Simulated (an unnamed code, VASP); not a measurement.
Pt3Pb in VASP and in the unnamed code

The input POSCAR:

```
Pt3Pb
1.0
    4.0580000000      0.0000000000      0.0000000000
    0.0000000000      4.0580000000      0.0000000000
    0.0000000000      0.0000000000      4.0580000000
Pt Pb
3 1
Direct
    0.0000000000      0.5000000000      0.5000000000
    0.5000000000      0.0000000000      0.5000000000
    0.5000000000      0.5000000000      0.0000000000
    0.0000000000      0.0000000000      0.0000000000
```

File INCAR.step1:

```
  PREC = Accurate
  ENCUT = 600
  ISMEAR = -1
  SIGMA = 0.08
  LREAL = False
  LASPH = True
  NELM = 100
  GGA = PE
  ALGO = Normal
  EDIFF = 1E-4
  LWAVE = True
  LCHARG = False
```

The input INCAR.step2:

```
  PREC = Accurate
  ENCUT = 600
  EDIFF = 1E-6
  ISMEAR = -1
  SIGMA = 0.08
  LREAL = False
  LASPH = True
  NELM = 100
  ALGO = Normal
  ISIF = 3
  LWAVE = False
  LCHARG = False
  METAGGA = R2SCAN
  LMIXTAU = True
  IBRION = 2
  NSW = 100
  EDIFFG = -0.002
  ISTART = 1
```

KPOINTS

```
Automatic mesh
0
Gamma
  8 8 8
```

Input for the unnamed code:

```yaml
crystal:
  lattice:
    - [4.058, 0.0, 0.0]
    - [0.0, 4.058, 0.0]
    - [0.0, 0.0, 4.058]
  atoms:
    - { symbol: Pt, position: [0.0, 0.5, 0.5] }
    - { symbol: Pt, position: [0.5, 0.0, 0.5] }
    - { symbol: Pt, position: [0.5, 0.5, 0.0] }
    - { symbol: Pb, position: [0.0, 0.0, 0.0] }
kpoints:
  mp_grid: { grid: [8, 8, 8] }
scf:
  occupations: { method: fermi_dirac, width: 0.08 }
hamiltonian:
  xc: r2scan
  pseudopotentials: { kind: paw }
relax:
  f_tol: 0.002
  max_steps: 80
  cell: {}
output:
  forces: true
  stress: true
  write_density: true
  write_potential: true
  elf: true
  volumetric_format: npy
```

Alike in both runs: task relaxation of cell and atoms; functional r2SCAN; k mesh 8 × 8 × 8; occupations fermi-dirac, width 0.08 eV; no spin polarisation.

|  | VASP | unnamed code |
| --- | --- | --- |
| version | VASP 6.6.1 | unnamed code |
| potentials or method | VASP PAW PBE potentials, release 64 (Pt, Pb_d) | PAW with the unnamed code's default frozen-core files, scalar-relativistic |
| plane-wave cutoff (eV) | 600 | 500 |
| valence electrons in the cell | 44 | 68 |

```tsv
	VASP	unnamed code	unnamed code less VASP
relaxed volume (Å³/atom)	17.21	17.15	-0.056
relaxed length of the cell vector where the two differ most in proportion (Å)	4.098	4.094	-0.0044
```

VASP's potentials were made for PBE, not for r2SCAN. VASP's potentials hold 44 valence electrons a cell and the unnamed code's 68, so a difference there can come from the potentials and not from the codes.

Spin-orbit coupling is off throughout.

Time and hardware:

- unnamed code: 48 s of wall time on 1 thread of an Arm Neoverse V2, started by `dft run input.yaml --threads 1 --pin off --max-ram 3072MiB --backend cpu --events-out ev --progress --plain --runs-dir out`.

Each time is that of a single run on a shared host, so it is rough. The unnamed code's time covers its whole relaxation, of 5 steps. The unnamed code was a development build. These times show the scale of the cost.
